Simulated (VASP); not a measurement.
HfN, 4 atoms in the cell. Symmetry: P6_3/mmc, No. 194, hexagonal system. Conventional cell: a = 3.125 Å, b = 3.125 Å, c = 5.409 Å, α = 90.00°, β = 90.00°, γ = 120.00°. Hf (site symmetry -6m2) has 6 N at 2.25 Å within 3.0 Å. N (site symmetry -3m) has 6 Hf at 2.25 Å and 2 N at 2.70 Å within 3.0 Å. 

* Program: VASP 6.6.1
* Task: relaxation of cell and atoms
* Functional: PBEsol
* Potentials or basis: VASP PAW PBE potentials, release 64 (Hf_pv, N)
* Cutoff: 600 eV
* k mesh: 18 × 18 × 8
* Occupations: gaussian, width 0.1 eV
* Spin: no spin polarisation
* Dipole correction: no
* Further INCAR settings: ALGO = Normal; EDIFF = 1e-06; IBRION = 2; EDIFFG = -0.01; NSW = 80; ISIF = 3

Potentials or basis: VASP PAW PBE potentials, release 64 (Hf_pv, N).

The run is started by

```console
$ cat potpaw_PBE.64/Hf_pv/POTCAR potpaw_PBE.64/N/POTCAR > POTCAR
$ mpirun -np 1 vasp_std > vasp.out
```

Hardware: 1 thread of Intel(R) Xeon(R) 6975P-C (Granite Rapids), on a shared host.

Problem. How long does it take, and how much memory?

Solution. Run time: 4.5 min on 1 thread of Intel(R) Xeon(R) 6975P-C (Granite Rapids) (shared host), peak memory 0.33 GiB. Counts: scf iterations 42, k points 185, ion steps 6.
